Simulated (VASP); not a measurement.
# Mg2C (P-3m1) in VASP: further runs

Runs on Mg2C. Level: PBE+D3(BJ). Tasks: single point.

Everything below comes from runs of VASP 6.6.1. Logs are shortened: lines on timing, memory, paths and dates and some standing lists are left out, and cuts for length are marked.

## 1. The cell of the first run

It takes space group P-3m1 (No. 164, trigonal). The conventional cell has a = 2.795 Å, b = 2.795 Å, c = 5.355 Å, α = 90.00°, β = 90.00°, γ = 120.00°. Mg (site symmetry 3m) has 3 C at 1.93 Å and 9 Mg at 2.66 to 2.80 Å within 2.8 Å. C (site symmetry -3m) has 6 Mg at 1.93 Å within 2.6 Å.

## 2. Single point, PBE+D3(BJ), collinear spin

Contents of INCAR:

```
PREC     = Accurate       # precision mode
ENCUT    = 600            # plane-wave cutoff, eV
EDIFF    = 1E-6           # SCF threshold, eV
ISMEAR   = 0              # smearing method
SIGMA    = 0.1            # smearing width, eV
LREAL    = False          # projectors in reciprocal space
LASPH    = True           # aspherical terms in the spheres
NELM     = 200            # most SCF steps
ALGO     = Normal         # electronic algorithm
ISIF     = 2              # what is computed and relaxed
LWAVE    = False          # write WAVECAR
LCHARG   = False          # write CHGCAR
ISPIN    = 2              # spin polarisation
MAGMOM   = 0 0 1          # initial moments
LORBIT   = 11             # projections on sites
GGA      = PE             # functional
IVDW     = 12             # dispersion correction
NBANDS   = 15             # bands
GGA_COMPAT= False
```

Contents of KPOINTS:

```
Automatic mesh
0
Gamma
  6 6 4
```

Contents of POSCAR:

```
Mg2C
1.0
    2.7952542400      0.0000000000      0.0000000000
   -1.3976271200      2.4207611800      0.0000000000
    0.0000000000      0.0000000000      5.3548305100
Mg C
2 1
Direct
    0.3333333300      0.6666666700      0.8025305800
    0.6666666700      0.3333333300      0.1974694200
    0.0000000000      0.0000000000      0.0000000000
```

Potentials or basis: VASP PAW PBE potentials, release 64 (Mg, C).

Started as:

```bash
cat potpaw_PBE.64/Mg/POTCAR potpaw_PBE.64/C/POTCAR > POTCAR
mpirun -np 1 vasp_std > vasp.out
```

OUTCAR:

```text
PREC = Accurate
   ENCUT = 600
   EDIFF = 1E-6
   ISMEAR = 0
   LREAL = False
   LASPH = True
   NELM = 200
   ISIF = 2
   ISPIN = 2
   LORBIT = 11
   GGA = PE
   IVDW = 12
 IVDW          = 12

 ion  position               nearest neighbor table
   1  0.333  0.667  0.803-   3 1.93   3 1.93   3 1.93   2 2.66   2 2.66   2 2.66   2 3.62   2 3.62
                             2 3.62
   2  0.667  0.333  0.197-   3 1.93   3 1.93   3 1.93   1 2.66   1 2.66   1 2.66   1 3.62   1 3.62
                             1 3.62
   3  0.000  0.000  0.000-   1 1.93   2 1.93   1 1.93   2 1.93   2 1.93   1 1.93

  LATTYP: Found a hexagonal cell.
 ALAT       =     2.7952542400
 C/A-ratio  =     1.9156863921

  Lattice vectors:

 A1 = (   2.7952542400,   0.0000000000,   0.0000000000)
 A2 = (  -1.3976271200,   2.4207611800,   0.0000000000)
 A3 = (   0.0000000000,   0.0000000000,   5.3548305100)

Analysis of symmetry for initial positions (statically):
=====================================================================
 Subroutine PRICEL returns:
 Original cell was already a primitive cell.

 Routine SETGRP: Setting up the symmetry group for a
 hexagonal supercell.

 Subroutine GETGRP returns: Found 12 space group operations
 (whereof 12 operations were pure point group operations)
 out of a pool of 24 trial point group operations.

The static configuration has the point symmetry D_3d.

Analysis of symmetry for dynamics (positions and initial velocities):
=====================================================================
 Subroutine PRICEL returns:
 Original cell was already a primitive cell.

 Routine SETGRP: Setting up the symmetry group for a
 hexagonal supercell.

 Subroutine GETGRP returns: Found 12 space group operations
 (whereof 12 operations were pure point group operations)
 out of a pool of 24 trial point group operations.

The dynamic configuration has the point symmetry D_3d.

Analysis of structural, dynamic, and magnetic symmetry:
=====================================================================
 Subroutine PRICEL returns:
 Original cell was already a primitive cell.

 Routine SETGRP: Setting up the symmetry group for a
 hexagonal supercell.

 Subroutine GETGRP returns: Found 12 space group operations
 (whereof 12 operations were pure point group operations)
 out of a pool of 24 trial point group operations.

The overall configuration has the point symmetry D_3d.

 Subroutine INISYM returns: Found 12 space group operations
 (whereof 12 operations are pure point group operations),
 and found     1 'primitive' translations

----------------------------------------------------------------------------------------

[... 158 lines left out ...]
      4       6.3395      0.00000
      5       6.3395      0.00000
      6      10.7094      0.00000
      7      15.1983      0.00000
      8      16.4057      0.00000
      9      18.6934      0.00000
     10      18.6934      0.00000
     11      19.9154      0.00000
     12      22.8655      0.00000
     13      22.8655      0.00000
     14      23.3989      0.00000
[... 400 lines left out ...]
      1      -4.3506      1.00000
      2       0.8042      1.00000
      3       0.8042      1.00000
      4       2.6964      1.00000
      5       7.6405      0.00000
      6       7.6405      0.00000
      7      10.4869      0.00000
      8      13.0098      0.00000
      9      13.7931      0.00000
     10      13.7931      0.00000
     11      17.7317      0.00000
     12      17.7317      0.00000
     13      22.0330      0.00000
     14      22.0330      0.00000
     15      26.1733      0.00000
 Fermi energy:         4.8250753834

 spin component 2

 k-point     1 :       0.0000    0.0000    0.0000
  band No.  band energies     occupation
      1      -8.2379      1.00000
      2      -0.4782      1.00000
      3       0.8967      1.00000
      4       6.3386      0.00000
      5       6.3386      0.00000
      6      10.7092      0.00000
      7      15.1984      0.00000
      8      16.4054      0.00000
      9      18.6930      0.00000
     10      18.6930      0.00000
     11      19.9153      0.00000
     12      22.8652      0.00000
     13      22.8652      0.00000
     14      23.3990      0.00000
[... 401 lines left out ...]
      2       0.8035      1.00000
      3       0.8035      1.00000
      4       2.6961      1.00000
      5       7.6407      0.00000
      6       7.6407      0.00000
      7      10.4871      0.00000
      8      13.0098      0.00000
      9      13.7930      0.00000
     10      13.7930      0.00000
     11      17.7317      0.00000
     12      17.7317      0.00000
     13      22.0325      0.00000
     14      22.0325      0.00000
     15      26.1731      0.00000

------------------------ aborting loop because EDIFF is reached ----------------------------------------

 Edisp (eV)   -1.02196

 E8    (eV) :    -0.4228

  FORCE on cell =-STRESS in cart. coord.  units (eV):
  Direction    XX          YY          ZZ          XY          YZ          ZX
  --------------------------------------------------------------------------------------
  -------------------------------------------------------------------------------------
  Total      15.06524    15.06524     8.67705     0.00000     0.00000     0.00000
  in kB     666.14346   666.14345   383.67506     0.00000     0.00000     0.00000
  external pressure =      571.99 kB  Pullay stress =        0.00 kB

 VOLUME and BASIS-vectors are now :
 -----------------------------------------------------------------------------
  energy-cutoff  :      600.00
  volume of cell :       36.23
      direct lattice vectors                 reciprocal lattice vectors
     2.795254240  0.000000000  0.000000000     0.357749211  0.206546604  0.000000000
    -1.397627120  2.420761180  0.000000000     0.000000000  0.413093207  0.000000000
     0.000000000  0.000000000  5.354830510     0.000000000  0.000000000  0.186747274

 POSITION                                       TOTAL-FORCE (eV/Angst)
 -----------------------------------------------------------------------------------
     -0.00000      1.61384      4.29742        -0.000000      0.000000     -4.528967
      1.39763      0.80692      1.05742         0.000000     -0.000000      4.528967
      0.00000      0.00000      0.00000        -0.000000      0.000000      0.000000
 -----------------------------------------------------------------------------------
    total drift:                               -0.000000     -0.000000     -0.000000

  FREE ENERGIE OF THE ION-ELECTRON SYSTEM (eV)
  ---------------------------------------------------
  free  energy   TOTEN  =        -8.7074146769 eV

  energy  without entropy=       -8.7018591956  energy(sigma->0) =       -8.70463694

 total charge

# of ion       s       p       d       tot
------------------------------------------
    1        0.247   0.289   0.102   0.638
    2        0.247   0.289   0.102   0.638
    3        0.958   1.638   0.000   2.595
--------------------------------------------------
tot          1.453   2.216   0.204   3.872

 magnetization (x)

# of ion       s       p       d       tot
------------------------------------------
    1        0.000  -0.000  -0.000  -0.000
    2        0.000  -0.000  -0.000  -0.000
    3       -0.000  -0.000   0.000  -0.000
--------------------------------------------------
tot          0.000  -0.000  -0.000  -0.000
```

stdout:

```text
POSCAR found type information on POSCAR MgC
 POSCAR found :  2 types and       3 ions
 scaLAPACK will be used
 LDA part: xc-table for (Slater+PW92), standard interpolation
 POSCAR, INCAR and KPOINTS ok, starting setup
 FFT: planning ... GRIDC
 FFT: planning ... GRID_SOFT
 FFT: planning ... GRID
 WAVECAR not read
 entering main loop
```

Run time: 37 s. Hardware: 1 thread of Intel Xeon 8481C, shared host; peak memory 0.2 GiB.

What came out:

```yaml
Free_energy: -8.7074 eV
Pressure: 57.2 GPa
Largest_force: 4.529 eV/Å
Band_gap_on_the_k_mesh: zero (filled and empty bands overlap)
Net_moment: 0.00 μB per cell
Valence_electrons_inside_the_program's_atomic_spheres: Mg 0.64; C 2.60
Dispersion_energy_per_atom: -0.341 eV
```

Forces in eV/Å, atoms in the order of the input:
```
Mg   0.000  0.000 -4.529
Mg   0.000  0.000  4.529
C    0.000  0.000  0.000
```

Caveat: the k points lie up to 0.43 Å⁻¹ apart, too coarse for converged energies and pressures of a metal; forces of over 1 eV/Å act on the atoms, so gaps and moduli don't describe the material at rest.

## 3. Single point, PBE+D3(BJ), collinear spin

This run uses another cell than the first one, of 16.21 Å³/atom.

Contents of INCAR:

```
SYSTEM = Mg2C
ALGO     = Normal         ! electronic algorithm
EDIFF    = 1E-6           ! SCF threshold, eV
ENCUT    = 600            ! plane-wave cutoff, eV
GGA      = PE             ! functional
GGA_COMPAT= .FALSE.      
ISIF     = 2              ! what is computed and relaxed
ISMEAR   = 0              ! smearing method
ISPIN    = 2              ! spin polarisation
IVDW     = 12             ! dispersion correction
LASPH    = .TRUE.         ! aspherical terms in the spheres
LCHARG   = .FALSE.        ! write CHGCAR
LORBIT   = 11             ! projections on sites
LREAL    = .FALSE.        ! projectors in reciprocal space
LWAVE    = .FALSE.        ! write WAVECAR
MAGMOM   = 0 0 1          ! initial moments
NBANDS   = 15             ! bands
NELM     = 200            ! most SCF steps
PREC     = Accurate       ! precision mode
SIGMA    = 0.1            ! smearing width, eV
```

Contents of KPOINTS:

```
k-points
0
G
  6 6 4
  0 0 0
```

Contents of POSCAR:

```
Mg2C
1.0
    3.4563652547      0.0000000000      0.0000000000
   -1.7281826274      2.9933001153      0.0000000000
    0.0000000000      0.0000000000      4.6993855777
Mg C
2 1
Direct
    0.3333333333      0.6666666667      0.7938347296
    0.6666666667      0.3333333333      0.2061652704
    0.0000000000      0.0000000000      0.0000000000
```

Potentials or basis: VASP PAW PBE potentials, release 64 (Mg, C).

Started as:

```bash
cat potpaw_PBE.64/Mg/POTCAR potpaw_PBE.64/C/POTCAR > POTCAR
mpirun -np 1 vasp_std > vasp.out
```

Wall time 44 s (1 thread of Intel Xeon 8481C, shared host); peak memory 0.22 GiB.

It converged, with:

| Quantity | Value |
| --- | --- |
| Free energy | -11.4183 eV |
| Pressure | -0.2 GPa |
| Largest force | 0.035 eV/Å |
| Net moment | 0.12 μB per cell |
| Site moments | Mg +0.00; C +0.07 μB |
| Valence electrons inside the program's atomic spheres | Mg 0.40; C 2.30 |
| Dispersion energy per atom | -0.252 eV |

Forces on the atoms (eV/Å):
```
Mg   0.000  0.000  0.035
Mg   0.000  0.000 -0.035
C    0.000  0.000  0.000
```

Stress tensor (GPa, compression positive):
```
-0.08  0.00  0.00
 0.00 -0.08  0.00
 0.00  0.00 -0.47
```

Levels at points of the mesh, in eV from the Fermi level:
Spin up:
| k point | band 1 | band 2 | band 3 | band 4 | band 5 | band 6 | band 7 | band 8 | band 9 |
| --- | --- | --- | --- | --- | --- | --- | --- | --- | --- |
| (0.00, 0.00, 0.00) | -10.76 | -2.45 | -2.29 | 0.20 | 0.20 | 5.84 | 7.87 | 8.43 | 8.43 |
| (0.50, 0.00, 0.00) | -9.11 | -4.53 | -0.84 | -0.75 | 1.37 | 1.75 | 4.21 | 6.52 | 8.60 |
| (0.00, 0.00, 0.50) | -10.53 | -5.10 | 0.24 | 0.24 | 2.10 | 4.37 | 8.13 | 9.09 | 9.09 |
| (0.50, 0.00, 0.50) | -9.01 | -4.11 | -2.18 | -0.68 | -0.31 | 3.98 | 5.09 | 7.24 | 8.70 |
Spin down:
| k point | band 2 | band 3 | band 4 | band 5 | band 6 | band 7 |
| --- | --- | --- | --- | --- | --- | --- |
| (0.00, 0.00, 0.00) | -2.41 | -2.28 | 0.37 | 0.37 | 5.85 | 7.88 |
| (0.50, 0.00, 0.00) | -4.46 | -0.78 | -0.60 | 1.37 | 1.76 | 4.20 |
| (0.00, 0.00, 0.50) | -5.10 | 0.42 | 0.42 | 2.14 | 4.41 | 8.13 |
| (0.50, 0.00, 0.50) | -4.02 | -2.15 | -0.52 | -0.33 | 3.99 | 5.11 |
